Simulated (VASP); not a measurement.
A run of VASP 6.6.1 is set up as follows.

The input INCAR:

```
SYSTEM = Al
PREC = Accurate
ENCUT = 400
EDIFF = 1E-6
ISMEAR = 1
SIGMA = 0.1
LREAL = .FALSE.
LASPH = .TRUE.
NELM = 120
ALGO = Normal
ISIF = 2
LWAVE = .FALSE.
LCHARG = .FALSE.
LDIPOL = .TRUE.
IDIPOL = 3
DIPOL = 0.5 0.5 0.633
GGA = PE
NBANDS = 12
GGA_COMPAT = .FALSE.
NELMDL = -8
```

KPOINTS

```
regular mesh
0
G
  15 15 1
  0 0 0
```

POSCAR

```
Al
1.0
    2.9361876914      0.0000000000      0.0000000000
   -1.4680938457      2.5428131310      0.0000000000
    0.0000000000      0.0000000000     33.7413564300
Al
3
Direct
    0.0000000000      1.0000000000      0.5660199495
    0.6666666667      0.3333333333      0.6320914664
    0.3333333333      0.6666666667      0.6998795409
```

Potentials or basis: VASP PAW PBE potentials, release 64 (Al).

Command:

```console
$ cat potpaw_PBE.64/Al/POTCAR > POTCAR
$ mpirun -np 1 vasp_std > vasp.out
```

Q: What does it give for the largest force?

A: 0.269 eV/Å.

Q: What does it give for the band gap on the k mesh?

A: Zero (an odd number of electrons rules out a gap without spin polarisation).

Forces on the atoms (eV/Å):
```
Al   0.000  0.000 -0.269
Al   0.000  0.000  0.176
Al   0.000  0.000  0.093
```

The PBE single point behind this (3 atoms in its input) took 58 s on one MPI rank of Intel Xeon 8481C. The host was shared, so the time is rough.
